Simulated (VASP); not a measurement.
# Zn: single point with LDA

Zn:

```xyz
2
Lattice="2.7447 0.0000 0.0000 -1.3724 2.3770 0.0000 0.0000 0.0000 4.7983" Properties=species:S:1:pos:R:3 pbc="T T T"
Zn    0.0000    1.5847    1.1996
Zn    1.3724    0.7923    3.5987
```

```yaml
Program: VASP 6.6.1
Task: single point
Functional: LDA
Potentials_or_basis: VASP PAW LDA potentials, release 64 (Zn)
Cutoff: 500 eV
k_mesh: 21 × 21 × 10
Occupations: gaussian, width 0.15 eV
Spin: no spin polarisation
Dipole_correction: no
Further_INCAR_settings: ALGO = Normal; EDIFF = 1e-06; NBANDS = 19
```

| Property | Result |
| --- | --- |
| Pressure | -10.3 GPa |
| Band gap on the k mesh | zero (bands 12 and 13 overlap by 3.70 eV) |

Stress tensor (GPa, compression positive):
```
-11.28   0.00   0.00
  0.00 -11.28   0.00
  0.00   0.00  -8.36
```

Levels at points of the mesh, in eV from the Fermi level:
```
           k point  band 8  band 9  band 10  band 11  band 12  band 13  band 14  band 15  band 16  band 17
(0.00, 0.00, 0.00)   -7.42   -7.42    -7.16    -7.16    -3.23    -2.46    15.25    15.66    15.66    17.51
(0.00, 0.00, 0.50)   -7.58   -7.26    -7.26    -7.26    -7.26     5.58     5.58    17.02    17.02    17.02
```

It took 93 s on 1 thread of Intel(R) Xeon(R) Processor (Emerald Rapids), on a shared host, peak memory 0.23 GiB.

Caveat: the cell stands under tension.
